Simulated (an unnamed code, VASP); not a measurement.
**SbPt in VASP and in the unnamed code**

```
CELL_PARAMETERS angstrom
4.23209 0.00000 0.00000
-2.11604 3.66510 0.00000
0.00000 0.00000 5.60579
ATOMIC_POSITIONS crystal
Sb 0.33333 0.66667 0.25000
Sb 0.66667 0.33333 0.75000
Pt 0.00000 0.00000 0.00000
Pt 0.00000 0.00000 0.50000
```

Alike in both runs: functional r2SCAN; k mesh 9 × 9 × 6; occupations fermi-dirac, width 0.1 eV; no spin polarisation.

The unnamed code relaxed the structure, and its values are those at the end. VASP's run is a single point on that final structure, the one shown.

```csv
,VASP,unnamed code
version,VASP 6.6.1,unnamed code
potentials or method,"VASP PAW PBE potentials, release 64 (Sb, Pt), cutoff 520 eV",PAW plane waves
valence electrons in the cell,30,66
```

VASP gave:

```
pressure (GPa) : -5.0
```

Problem. What did the unnamed code give for the same quantities?

Solution. Pressure (GPa): -4.9.

VASP's potentials were made for PBE, not for r2SCAN. VASP's potentials hold 30 valence electrons a cell and the unnamed code's 66, so a difference there can come from the potentials and not from the codes. The unnamed code's warnings: stress scf threshold loose.

Neither program's run includes spin-orbit coupling.

Run times:

- unnamed code: 8.2 s of wall time on 2 threads of an AMD EPYC 9R45 (Zen 5), started by `dft run input.yaml --threads 2 --pin off --max-ram 5632MiB --backend cpu --events-out ev --progress --plain --runs-dir out`.

Each time is that of a single run on a shared host, so it is rough. The unnamed code's time covers its whole relaxation. The unnamed code was a development build. These times show the scale of the cost.
